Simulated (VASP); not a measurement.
Write the native input for VASP 6.6.1 that does the following.

* Task: single point
* Functional: PBE
* Potentials or basis: VASP PAW PBE potentials, release 64 (Cr_pv)
* Cutoff: 500 eV
* k mesh: 15 × 15 × 15
* Occupations: gaussian, width 0.03 eV
* Spin: no spin polarisation
* Dipole correction: no
* Further INCAR settings: ALGO = Normal; EDIFF = 1e-06; NBANDS = 12

The structure of Cr lies in POSCAR:

```
Cr
1.0
   -1.4243177237      1.4243177237      1.4243177237
    1.4243177237     -1.4243177237      1.4243177237
    1.4243177237      1.4243177237     -1.4243177237
Cr
1
Direct
    0.0000000000      0.0000000000      0.0000000000
```

The input as run:

INCAR

```
PREC = Accurate ; ENCUT = 500
EDIFF = 1E-6 ; ISMEAR = 0
SIGMA = 0.03 ; LREAL = False
LASPH = True ; NELM = 120
ALGO = Normal ; ISIF = 2
LWAVE = False ; LCHARG = True
GGA = PE ; LELF = True
LVHAR = True ; NBANDS = 12
GGA_COMPAT = False
```

KPOINTS

```
regular mesh
0
Gamma
  15 15 15
```

Potentials or basis: VASP PAW PBE potentials, release 64 (Cr_pv).

The run is started by

```console
$ cat potpaw_PBE.64/Cr_pv/POTCAR > POTCAR
$ mpirun -np 1 vasp_std > vasp.out
```

Results of the run:

```yaml
Pressure: -1.0 GPa
Band_gap_on_the_k_mesh: zero (band 6 reaches 13.30 eV, above the bottom of band 7 at 10.07 eV)
```

Caveat: the run has no spin polarisation.

Run time: 7.8 s on 1 thread of Intel(R) Xeon(R) 6975P-C (Granite Rapids), with other jobs on the host, peak memory 0.13 GiB.
